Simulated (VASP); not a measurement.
Write the native input for VASP 6.6.1 that does the following.

| Quantity | Value |
| --- | --- |
| Task | single point |
| Functional | PBE |
| Potentials or basis | VASP PAW PBE potentials, release 64 (Co) |
| Cutoff | 520 eV |
| k mesh | 13 × 13 × 7 |
| Occupations | fermi-dirac, width 0.1 eV |
| Spin | no spin polarisation |
| Dipole correction | no |
| Further INCAR settings | ALGO = Normal; EDIFF = 1e-06; NBANDS = 16 |

The structure of Co lies in POSCAR:

```
Co
1.0
    2.5270016500      0.0000000000      0.0000000000
   -1.2635008200      2.1884476200      0.0000000000
    0.0000000000      0.0000000000      4.1190000000
Co
2
Direct
    0.3333333300      0.6666666700      0.2500000000
    0.6666666700      0.3333333300      0.7500000000
```

The input as run:

INCAR

```
SYSTEM = Co
  PREC = Accurate
  ENCUT = 520
  EDIFF = 1E-6
  ISMEAR = -1
  SIGMA = 0.1
  LREAL = .FALSE.
  LASPH = .TRUE.
  NELM = 100
  ALGO = Normal
  ISIF = 2
  LWAVE = .FALSE.
  LCHARG = .FALSE.
  GGA = PE
  NBANDS = 16
```

KPOINTS

```
Automatic mesh
0
G
  13 13 7
  0 0 0
```

Potentials or basis: VASP PAW PBE potentials, release 64 (Co).

Launch:

```console
$ cat potpaw_PBE.64/Co/POTCAR > POTCAR
$ mpirun -np 1 vasp_std > vasp.out
```

It gave:

| Item | Value |
| --- | --- |
| Pressure | -19.0 GPa |
| Band gap on the k mesh | zero (band 9 reaches 9.75 eV, above the bottom of band 10 at 8.45 eV) |

Caveat: the run has no spin polarisation.

Run time: 19 s on 1 thread of Intel(R) Xeon(R) Platinum 8488C (Sapphire Rapids) (shared host), peak memory 0.15 GiB.
